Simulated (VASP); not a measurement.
Write the native input for VASP 6.6.1 that does the following.

- Task: single point
- Functional: PBE
- Potentials or basis: VASP PAW PBE potentials, release 64 (Zn, Au)
- Cutoff: 520 eV
- k mesh: 6 × 6 × 6
- Occupations: gaussian, width 0.1 eV
- Spin: no spin polarisation
- Dipole correction: no
- Further INCAR settings: ALGO = Normal; EDIFF = 1e-06; NBANDS = 18

The structure of ZnAu lies in POSCAR:

```
ZnAu
1.0
    3.5148114100      0.0000000000      0.0000000000
   -1.7574057050      3.0439159706      0.0000000000
    0.0000000000      0.0000000000      3.3855307302
Zn Au
1 1
Direct
    0.0000000000      0.0000000000      0.0000000000
    0.6666666667      0.3333333333      0.5000000000
```

These files were run (other wordings do the same):

INCAR

```
  PREC = Accurate
  ENCUT = 520
  EDIFF = 1E-6
  ISMEAR = 0
  SIGMA = 0.1
  LREAL = False
  LASPH = True
  NELM = 80
  ALGO = Normal
  ISIF = 2
  LWAVE = False
  LCHARG = True
  GGA = PE
  LELF = True
  LVHAR = True
  NBANDS = 18
```

KPOINTS

```
Automatic mesh
0
Gamma
  6 6 6
```

Potentials or basis: VASP PAW PBE potentials, release 64 (Zn, Au).

Command:

```bash
$ cat potpaw_PBE.64/Zn/POTCAR potpaw_PBE.64/Au/POTCAR > POTCAR
$ mpirun -np 1 vasp_std > vasp.out
```

It gave:

The pressure is 0.4 GPa. The band gap on the k mesh is zero (an odd number of electrons rules out a gap without spin polarisation).

Caveat: spin-orbit coupling is left out, which moves the levels of the heavy elements.

Run time: 26 s on 1 thread of Oxide Virtual Turin-like Processor, on a shared host, peak memory 0.13 GiB.
